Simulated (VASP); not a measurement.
Here is a VASP 6.6.1 calculation.

POSCAR

```
ZnS
1.0
    0.0000000000      2.6784060005      2.6784060005
    2.6784060005      0.0000000000      2.6784060005
    2.6784060005      2.6784060005      0.0000000000
Zn S
1 1
Direct
    0.0000000000      0.0000000000      0.0000000000
    0.2500000000      0.2500000000      0.2500000000
```

File INCAR.step1:

```
PREC = Accurate ; ENCUT = 400
EDIFF = 1E-5 ; ISMEAR = 0
SIGMA = 0.01 ; LREAL = False
LASPH = True ; NELM = 120
ALGO = Normal ; ISIF = 2
LWAVE = True ; LCHARG = False
GGA = PE ; NBANDS = 16
GGA_COMPAT = False
```

INCAR.step2

```
PREC = Accurate ; ENCUT = 400
EDIFF = 1E-6 ; ISMEAR = 0
SIGMA = 0.01 ; LREAL = False
LASPH = True ; NELM = 120
ALGO = Normal ; ISIF = 2
LWAVE = False ; LCHARG = False
GGA = PE ; LHFCALC = True
HFSCREEN = 0.2079 ; PRECFOCK = Normal
ISTART = 1 ; NBANDS = 16
GGA_COMPAT = False
```

The input KPOINTS:

```
Automatic mesh
0
Gamma
  4 4 4
```

Potentials or basis: VASP PAW PBE potentials, release 64 (Zn, S).

Command:

```bash
$ cat potpaw_PBE.64/Zn/POTCAR potpaw_PBE.64/S/POTCAR > POTCAR
$ cp INCAR.step1 INCAR
$ mpirun -np 1 vasp_std > vasp.out
$ cp INCAR.step2 INCAR
$ mpirun -np 1 vasp_std > vasp.out
```

Task: Predict the band gap on the k mesh.

Result: 3.47 eV.

Task: What does it give for the pressure?

Result: 3.1 GPa.

Caveat: the k points lie up to 0.51 Å⁻¹ apart; the PAW data sets were made with another functional, which shifts forces and pressure a little.

Cost: the HSE06 single point behind this (2 atoms in its input) needed 6 min (wall time) on one MPI rank of Intel Xeon 8481C. The host was shared with other jobs.
